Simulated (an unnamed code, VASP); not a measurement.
**TiAl3 in VASP and in the unnamed code**

INCAR

```
PREC = Accurate
ENCUT = 520
EDIFF = 1E-6
ISMEAR = 0
SIGMA = 0.15
LREAL = F
LASPH = T
NELM = 80
ALGO = Fast
ISIF = 2
LWAVE = F
LCHARG = F
NBANDS = 18
```

The input KPOINTS:

```
Automatic mesh
0
Gamma
  16 16 16
```

Contents of POSCAR:

```
TiAl3
1.0
   -1.9717657862      1.9717657862      4.3100828321
    1.9717657862     -1.9717657862      4.3100828321
    1.9717657862      1.9717657862     -4.3100828321
Ti Al
1 3
Direct
    0.0000000000      0.0000000000      0.0000000000
    0.5000000000      0.5000000000      0.0000000000
    0.7500000000      0.2500000000      0.5000000000
    0.2500000000      0.7500000000      0.5000000000
```

Input for the unnamed code:

```yaml
crystal:
  lattice:
    - [-1.9717657862, 1.9717657862, 4.3100828321]
    - [1.9717657862, -1.9717657862, 4.3100828321]
    - [1.9717657862, 1.9717657862, -4.3100828321]
  atoms:
    - { symbol: Ti, position: [0.0, 0.0, 0.0] }
    - { symbol: Al, position: [0.5, 0.5, 0.0] }
    - { symbol: Al, position: [0.75, 0.25, 0.5] }
    - { symbol: Al, position: [0.25, 0.75, 0.5] }
basis:
  ecutwfc: 520.0
kpoints:
  mp_grid: { grid: [16, 16, 16] }
hamiltonian:
  xc: lda
  pseudopotentials: { kind: paw, paw: { folder: soft_1 } }
scf:
  occupations: { method: gaussian, width: 0.15 }
output:
  forces: true
  stress: true
  eigenvalues: true
```

Alike in both runs: task single point; functional LDA; k mesh 16 × 16 × 16; occupations gaussian, width 0.15 eV; no spin polarisation.

|  | VASP | unnamed code |
| --- | --- | --- |
| version | VASP 6.6.1 | unnamed code |
| potentials or method | VASP PAW LDA potentials, release 64 (Ti_sv, Al) | scalar-relativistic, plane waves, PAW |
| plane-wave cutoff (eV) | 520 | 520 |
| valence electrons in the cell | 21 | 21 |

```csv
,VASP,unnamed code,unnamed code less VASP
gap on the k mesh at the Fermi level (eV),none,none,-
pressure (GPa),-9.5,-9.6,-0.11
"traceless stress, the component that is largest in VASP (GPa)",2.95,2.94,-0.008
```

The unnamed code warns that its potentials were made for another functional, while VASP's fit it. LDA's correlation is that of Perdew and Zunger in VASP and of Perdew and Wang (1992) in the unnamed code. A gap of «none» marks a metal or a gap that the smearing closes.

Cost of the runs:

|  | VASP | unnamed code |
| --- | --- | --- |
| wall time | not given | 40 s |
| run on | 1 core | 2 threads |
| processor | Intel Xeon 8259CL | Arm Neoverse N1 |
| launch command | `mpirun -np 1 vasp_std > vasp.out` | `dft run input.yaml --threads 2 --pin off --max-ram 4096MiB --backend cpu --events-out ev --progress --plain --runs-dir out` |

Each time is that of a single run on a host shared with other jobs, which can slow it. A time includes anything else that the run computed. The unnamed code was a development build.
